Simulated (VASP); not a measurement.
# In26P27 (a cell with a defect) in VASP: single point with PBE

Aim: the single point of In26P27 (a cell with a defect) with PBE.

All numbers are computed with VASP 6.6.1; they aren't measurements. Logs are shortened: lines on timing, memory, paths and dates and some standing lists are left out, and cuts for length are marked.

### Step 1. The cell of the first run

The cell holds a defect, 53 atoms: a = 12.533 Å, b = 12.533 Å, c = 12.533 Å, α = 60.00°, β = 60.00°, γ = 60.00°.

### Step 2. Single point, PBE

The input, INCAR:

```
SYSTEM = In26P27
ALGO     = Normal         ! electronic algorithm
EDIFF    = 1E-6           ! SCF threshold, eV
ENCUT    = 400            ! plane-wave cutoff, eV
GGA      = PE             ! functional
GGA_COMPAT= .False.      
ISIF     = 2              ! what is computed and relaxed
ISMEAR   = -1             ! smearing method
LASPH    = .True.         ! aspherical terms in the spheres
LCHARG   = .False.        ! write CHGCAR
LREAL    = Auto         
LWAVE    = .False.        ! write WAVECAR
NBANDS   = 268            ! bands
NELECT   = 476.0        
NELM     = 120            ! most SCF steps
PREC     = Accurate       ! precision mode
SIGMA    = 0.01           ! smearing width, eV
```

The input, KPOINTS:

```
Automatic mesh
0
Gamma
  1 1 1
  0.25 0.25 0.25
```

The input, POSCAR:

```
In26P27
1.0
    0.0000000000      8.8623952100      8.8623952100
    8.8623952100      0.0000000000      8.8623952100
    8.8623952100      8.8623952100      0.0000000000
In P
26 27
Direct
   -0.0017530693      0.0009116358     -0.0017989320
   -0.0014104228      0.0016171465      0.3344579957
   -0.0026364639      0.0118106154      0.6612225145
   -0.0009472871      0.3310070117     -0.0009468296
   -0.0023443557      0.3283078288      0.3445004571
   -0.0024181906      0.3266565027      0.6596105459
   -0.0006334333      0.6664463305     -0.0007095557
   -0.0017958713      0.6652855158      0.3338502123
   -0.0009483361      0.6661398866      0.6638837746
    0.3344664567      0.0016207239     -0.0014141485
    0.3343205527      0.0015745213      0.3344844122
    0.3355532667      0.0025934456      0.6635251047
    0.3445637662      0.3283396421     -0.0023679689
    0.3356253656      0.3306013942      0.3354559618
    0.3508410873      0.3292987481      0.6621306798
    0.3338617291      0.6653375766     -0.0018239610
    0.3345023850      0.6656194187      0.3344980776
    0.3444441685      0.6650473489      0.6611064480
    0.6610872981      0.0115798376     -0.0022012011
    0.6635966400      0.0025308369      0.3355217882
    0.6620172014      0.0178062428      0.6620452887
    0.6597894231      0.3266684765     -0.0028427006
    0.6620956051      0.3291758205      0.3506618839
    0.6638827067      0.6661288782     -0.0010241731
    0.6611326661      0.6647337760      0.3445544040
    0.6596933592      0.6641524919      0.6596672281
    0.2496874096      0.2520536810      0.2496490866
    0.2505676354      0.2532430595      0.5861162407
    0.2500819720      0.2520202446      0.9156488082
    0.2500968067      0.5833960941      0.2500588760
    0.2500680448      0.5828155476      0.5849012852
    0.2503537183      0.5821689999      0.9149484568
    0.2504792208      0.9175462559      0.2504775849
    0.2494496137      0.9169898857      0.5849474617
    0.2501134300      0.9171935205      0.9162841930
    0.5862514293      0.2531760705      0.2502150160
    0.5978320674      0.2647735422      0.5976469249
    0.5896556380      0.2566635570      0.8906722293
    0.5848833359      0.5827132401      0.2500135170
    0.5894917157      0.5577692596      0.5896475500
    0.5840473166      0.5808427245      0.9138231369
    0.5848068972      0.9167413457      0.2497756473
    0.5861866889      0.9172379888      0.5861566198
    0.5848701241      0.9171420911      0.9156211156
    0.9156543045      0.2519943973      0.2500484214
    0.8907607620      0.2569624556      0.5896231144
    0.9139612832      0.2510908221      0.9137962435
    0.9149655472      0.5821491060      0.2503132803
    0.9138894829      0.5808738967      0.5840355203
    0.9156264802      0.5827278387      0.9156157680
    0.9163414502      0.9171701905      0.2500694378
    0.9156048075      0.9171780780      0.5848670268
    0.9149336865      0.9174529874      0.9150482217
```

Potentials or basis: VASP PAW PBE potentials, release 64 (In_d, P).

The run is started by

```sh
cat potpaw_PBE.64/In_d/POTCAR potpaw_PBE.64/P/POTCAR > POTCAR
mpirun -np 1 vasp_std > vasp.out
```

OUTCAR:

```text
SYSTEM = In26P27
   EDIFF = 1E-6
   ENCUT = 400
   GGA = PE
   ISIF = 2
   ISMEAR = -1
   LASPH = .True.
   LREAL = Auto
   NELECT = 476.0
   NELM = 120
   PREC = Accurate

 ion  position               nearest neighbor table
   1  0.998  0.001  0.998-  53 2.56  47 2.56  35 2.58  51 2.58
   2  0.999  0.002  0.334-  45 2.56  52 2.56  51 2.57  33 2.58
   3  0.997  0.012  0.661-  46 2.52  34 2.58  52 2.59  53 2.60   6 3.94   5 3.97
   4  0.999  0.331  0.999-  47 2.56  45 2.57  29 2.57  50 2.58
   5  0.998  0.328  0.345-  46 2.52  27 2.58  45 2.59  48 2.60   6 3.94   3 3.97
   6  0.998  0.327  0.660-  46 2.54  28 2.60  47 2.60  49 2.60   3 3.94   5 3.94
   7  0.999  0.666  0.999-  32 2.57  53 2.57  48 2.57  50 2.57
   8  0.998  0.665  0.334-  48 2.56  49 2.56  51 2.58  30 2.58
   9  0.999  0.666  0.664-  49 2.56  31 2.57  52 2.57  50 2.58
  10  0.334  0.002  0.999-  29 2.56  44 2.56  35 2.57  33 2.58
  11  0.334  0.002  0.334-  34 2.56  27 2.56  42 2.56  33 2.58
  12  0.336  0.003  0.664-  34 2.56  43 2.57  28 2.57  35 2.59
  13  0.345  0.328  0.998-  38 2.52  27 2.58  29 2.59  32 2.60  22 3.94  19 3.97
  14  0.336  0.331  0.335-  27 2.56  36 2.57  28 2.57  30 2.59
  15  0.351  0.329  0.662-  37 2.56  28 2.59  31 2.60  29 2.60  21 3.90  23 3.90
  16  0.334  0.665  0.998-  32 2.56  41 2.56  35 2.58  30 2.58
  17  0.335  0.666  0.334-  39 2.56  31 2.56  30 2.57  33 2.58
[... 22 lines left out ...]
  40  0.589  0.558  0.590-  18 2.52  25 2.52  26 2.54
  41  0.584  0.581  0.914-  16 2.56  24 2.56  26 2.60  22 2.60
  42  0.585  0.917  0.250-  20 2.56  11 2.56  19 2.58  25 2.58
  43  0.586  0.917  0.586-  12 2.57  20 2.57  21 2.59  26 2.60
  44  0.585  0.917  0.916-  10 2.56  24 2.57  19 2.59  21 2.60
  45  0.916  0.252  0.250-   2 2.56   4 2.57   5 2.59  23 2.60
  46  0.891  0.257  0.590-   3 2.52   5 2.52   6 2.54
  47  0.914  0.251  0.914-   1 2.56   4 2.56  22 2.60   6 2.60
  48  0.915  0.582  0.250-   8 2.56   7 2.57  25 2.60   5 2.60
  49  0.914  0.581  0.584-   8 2.56   9 2.56  26 2.60   6 2.60
  50  0.916  0.583  0.916-   7 2.57   4 2.58   9 2.58  24 2.58
  51  0.916  0.917  0.250-   2 2.57   1 2.58   8 2.58  20 2.59
  52  0.916  0.917  0.585-   2 2.56   9 2.57   3 2.59  21 2.60
  53  0.915  0.917  0.915-   1 2.56   7 2.57   3 2.60  19 2.60

  LATTYP: Found a face centered cubic cell.
 ALAT       =    17.7247904200

  Lattice vectors:

 A1 = (   0.0000000000,   8.8623952100,   8.8623952100)
 A2 = (   8.8623952100,   0.0000000000,   8.8623952100)
 A3 = (   8.8623952100,   8.8623952100,   0.0000000000)

Analysis of symmetry for initial positions (statically):
=====================================================================
 Subroutine PRICEL returns:
 Original cell was already a primitive cell.

 Routine SETGRP: Setting up the symmetry group for a
 face centered cubic supercell.

 Subroutine GETGRP returns: Found  1 space group operations
 (whereof  1 operations were pure point group operations)
 out of a pool of 48 trial point group operations.

The static configuration has the point symmetry C_1 .

Analysis of symmetry for dynamics (positions and initial velocities):
=====================================================================
 Subroutine PRICEL returns:
 Original cell was already a primitive cell.

 Routine SETGRP: Setting up the symmetry group for a
 face centered cubic supercell.

 Subroutine GETGRP returns: Found  1 space group operations
 (whereof  1 operations were pure point group operations)
 out of a pool of 48 trial point group operations.

The dynamic configuration has the point symmetry C_1 .

 Subroutine INISYM returns: Found  1 space group operations
 (whereof  1 operations are pure point group operations),
 and found     1 'primitive' translations

----------------------------------------------------------------------------------------

                                     Primitive cell

  volume of cell :    1392.1414

  direct lattice vectors                    reciprocal lattice vectors
     0.000000000  8.862395210  8.862395210    -0.056418157  0.056418157  0.056418157
[... 123 lines left out ...]
 generate k-points for:    1    1    1

 Generating k-lattice:

  Cartesian coordinates                     Fractional coordinates (reciprocal lattice)
    -0.056418157  0.056418157  0.056418157     1.000000000  0.000000000  0.000000000
     0.056418157 -0.056418157  0.056418157     0.000000000  1.000000000  0.000000000
     0.056418157  0.056418157 -0.056418157     0.000000000  0.000000000  1.000000000

  Length of vectors
     0.097719114  0.097719114  0.097719114

  Shift w.r.t. Gamma in fractional coordinates (k-lattice)
     0.250000000  0.250000000  0.250000000

 Subroutine IBZKPT returns following result:
 ===========================================

 Found      4 irreducible k-points:

 Following reciprocal coordinates:
            Coordinates               Weight
  0.250000  0.250000  0.250000      2.000000
  0.250000  0.000000  0.000000      2.000000
  0.000000  0.000000 -0.250000      2.000000
  0.000000  0.250000  0.000000      2.000000
   k-points           NKPTS =      4   k-points in BZ     NKDIM =      4   number of bands    NBANDS=    268
   number of dos      NEDOS =    301   number of ions     NIONS =     53
   total plane-waves  NPLWV = 592704
   dimension x,y,z NGX =    84 NGY =   84 NGZ =   84
   dimension x,y,z NGXF=   168 NGYF=  168 NGZF=  168
   ions per type =              26  27
   NGX,Y,Z   is equivalent  to a cutoff of  11.14, 11.14, 11.14 a.u.
   NGXF,Y,Z  is equivalent  to a cutoff of  22.28, 22.28, 22.28 a.u.
 SYSTEM =  In26P27
   PREC   = accura    normal or accurate (medium, high low for compatibility)
   ISTART =      0    job   : 0-new  1-cont  2-samecut
   ICHARG =      2    charge: 1-file 2-atom 10-const
   ISPIN  =      1    spin polarized calculation?
   LNONCOLLINEAR =      F non collinear calculations
   LSORBIT =      F    spin-orbit coupling
   LASPH  =      T    aspherical Exc in radial PAW
   ENCUT  =  400.0 eV  29.40 Ry    5.42 a.u.  20.44 20.44 20.44*2*pi/ulx,y,z
   NELM   =    120;   NELMIN=  2; NELMDL= -5     # of ELM steps
   EDIFF  = 0.1E-05   stopping-criterion for ELM
   LREAL  =      T    real-space projection
   EDIFFG = 0.1E-04   stopping-criterion for IOM
   NSW    =      0    number of steps for IOM
   IBRION =     -1    ionic relax: 0-MD 1-quasi-New 2-CG
   NFREE  =      0    steps in history (QN), initial steepest desc. (CG)
   ISIF   =      2    stress and relaxation
   ISYM   =      2    0-nonsym 1-usesym 2-fastsym
   POTIM  = 0.5000    time-step for ionic-motion
   TEBEG  =    0.0;   TEEND  =   0.0 temperature during run
   PSTRESS=    0.0 pullay stress
   NELECT =     476.0000    total number of electrons
   NUPDOWN=      -1.0000    fix difference up-down
   EMIN   =  10.00;   EMAX   =-10.00  energy-range for DOS
   EFERMI =   0.00;   METHOD = LEGACY
   ISMEAR =    -1;   SIGMA  =   0.01  broadening in eV -4-tet -1-fermi 0-gaus
   EFERMI_NEDOS =   21; number of points for ismear=-14 and -15
   IALGO  =     38    algorithm
   IMIX   =      4    mixing-type and parameters
     AMIX     =   0.40;   BMIX     =  1.00
     AMIX_MAG =   1.60;   BMIX_MAG =  1.00
  volume/ion in A,a.u.               =      26.27       177.26
  Fermi-wavevector in a.u.,A,eV,Ry     =   1.144764  2.163291 17.830232  1.310485
  Thomas-Fermi vector in A             =   2.281455
   LORBIT       =      0    0 simple, 1 ext, 2 COOP (PROOUT), +10 PAW based schemes
   GGA     = PE    functional components
   LHFCALC =     F    Hartree Fock is set to
   AEXX    =    0.0000 exact exchange contribution
   IVDW    =     0    specifies the selected vdW correction
   LEPSILON=     F    determine dielectric tensor
   LRPA    =     F    only Hartree local field effects (RPA)
 non-spin polarized calculation
  energy-cutoff  :      400.00
  volume of cell :     1392.14
 maximum number of plane-waves:     25308
 NGX is ok and might be reduce to    84
   NGX = 41   NGY = 41   NGZ = 41

 number of electron     476.0000019 magnetization

 Free energy of the ion-electron system (eV)
  ---------------------------------------------------
  ext. energy  EPLUGINS =         0.00000000
  ---------------------------------------------------
  free energy    TOTEN  =      -201.36402015 eV

  energy without entropy =     -201.36402015  energy(sigma->0) =     -201.36402015

 E-fermi :   5.2075     XC(G=0):  -9.1260

 val. band max:        4.9563026546   @ k =   0.0000   0.2500   0.0000
 cond. band min:       6.0481998701   @ k =   0.2500   0.0000   0.0000
 fundamental gap:      1.0918972155
 Fermi energy:         5.2074702081

 k-point     1 :       0.2500    0.2500    0.2500
  band No.  band energies     occupation
      1      -9.6772      2.00000
      2      -9.6748      2.00000
      3      -9.6746      2.00000
      4      -9.6603      2.00000
      5      -9.6511      2.00000
      6      -9.6297      2.00000
[... 1001 lines left out ...]
    249       6.9074      0.00000
    250       6.9638      0.00000
 [bands above 250 left out]

------------------------ aborting loop because EDIFF is reached ----------------------------------------

  FORCE on cell =-STRESS in cart. coord.  units (eV):
  Direction    XX          YY          ZZ          XY          YZ          ZX
  --------------------------------------------------------------------------------------
  -------------------------------------------------------------------------------------
  Total       39.0177041     39.0231786     39.0282379     -0.0709116     -0.0642753     -0.0721174
  in kB       44.9044062     44.9107067     44.9165294     -0.0816102     -0.0739727     -0.0829979
  external PRESSURE =      44.9105474 kB  Pullay stress =       0.0000000 kB

 VOLUME and BASIS-vectors are now :
 -----------------------------------------------------------------------------
  energy-cutoff  :      400.00
  volume of cell :     1392.14
      direct lattice vectors                 reciprocal lattice vectors
     0.000000000  8.862395210  8.862395210    -0.056418157  0.056418157  0.056418157
     8.862395210  0.000000000  8.862395210     0.056418157 -0.056418157  0.056418157
     8.862395210  8.862395210  0.000000000     0.056418157  0.056418157 -0.056418157

 POSITION                                       TOTAL-FORCE (eV/Angst)
 -----------------------------------------------------------------------------------
      8.85453     17.69331      8.85494         0.015223      0.023898      0.015176
      2.97843     11.81399      8.86423         0.025618      0.030991      0.027775
      5.96469     14.69905      8.94370         0.008879      0.029534      0.036308
     11.78752     17.70800     11.78751         0.025335      0.029168      0.028159
      5.96269     11.89472     11.75121         0.011374      0.035122      0.028622
      8.74069     14.68669     11.73592         0.013689     -0.005774     -0.002345
[... 45 lines left out ...]
     13.31172     13.29777     16.24285        -0.030094     -0.018483     -0.026171
     16.24035     16.21802     16.23933        -0.027687     -0.022484     -0.027989
 -----------------------------------------------------------------------------------
    total drift:                                0.005046      0.006915      0.007809

  FREE ENERGIE OF THE ION-ELECTRON SYSTEM (eV)
  ---------------------------------------------------
  free  energy   TOTEN  =      -201.3640201535 eV

  energy  without entropy=     -201.3640201534  energy(sigma->0) =     -201.36402015
```

Wall time 82 min (1 thread of AMD EPYC 7R13, shared host); peak memory 1.4 GiB.

What came out:

- Free energy: -201.3640 eV
- Largest force: 0.346 eV/Å

Forces on the atoms (eV/Å):
```
In   0.015  0.024  0.015
In   0.026  0.031  0.028
In   0.009  0.030  0.036
In   0.025  0.029  0.028
In   0.011  0.035  0.029
In   0.014 -0.006 -0.002
In   0.040  0.038  0.037
In   0.015  0.017  0.025
In   0.027  0.026  0.029
In   0.028  0.030  0.027
In   0.021  0.022  0.024
In   0.020  0.019  0.019
In   0.027  0.034  0.008
In   0.021  0.017  0.018
In   0.004  0.056  0.056
In   0.024  0.018  0.014
In   0.031  0.026  0.030
In   0.024  0.010  0.031
In   0.031  0.024  0.010
In   0.018  0.017  0.017
In   0.059  0.008  0.059
In  -0.005 -0.006  0.009
In   0.059  0.059  0.006
In   0.030  0.028  0.027
In   0.032  0.009  0.026
In  -0.004  0.010 -0.002
P   -0.017 -0.048 -0.019
P   -0.050 -0.056 -0.055
P   -0.016 -0.025 -0.031
P   -0.028 -0.033 -0.028
P   -0.016 -0.031 -0.024
P   -0.021 -0.028 -0.028
P   -0.028 -0.029 -0.029
P   -0.017 -0.019 -0.048
P   -0.026 -0.026 -0.033
P   -0.055 -0.054 -0.049
P   -0.201 -0.199 -0.199
P    0.044  0.045  0.148
P   -0.025 -0.029 -0.015
P    0.044  0.148  0.045
P   -0.021 -0.008 -0.008
P   -0.046 -0.016 -0.016
P   -0.055 -0.049 -0.055
P   -0.024 -0.017 -0.030
P   -0.030 -0.025 -0.017
P    0.143  0.041  0.039
P   -0.009 -0.022 -0.009
P   -0.029 -0.028 -0.022
P   -0.009 -0.008 -0.022
P   -0.021 -0.022 -0.021
P   -0.034 -0.026 -0.027
P   -0.030 -0.018 -0.026
P   -0.028 -0.022 -0.028
```

Caveat: the cell carries a net charge on a neutralising background, which shifts energy and pressure; the cell is charged against a uniform background, so pressure and absolute levels hang on convention; spin-orbit coupling is left out, which moves the levels of the heavy elements.
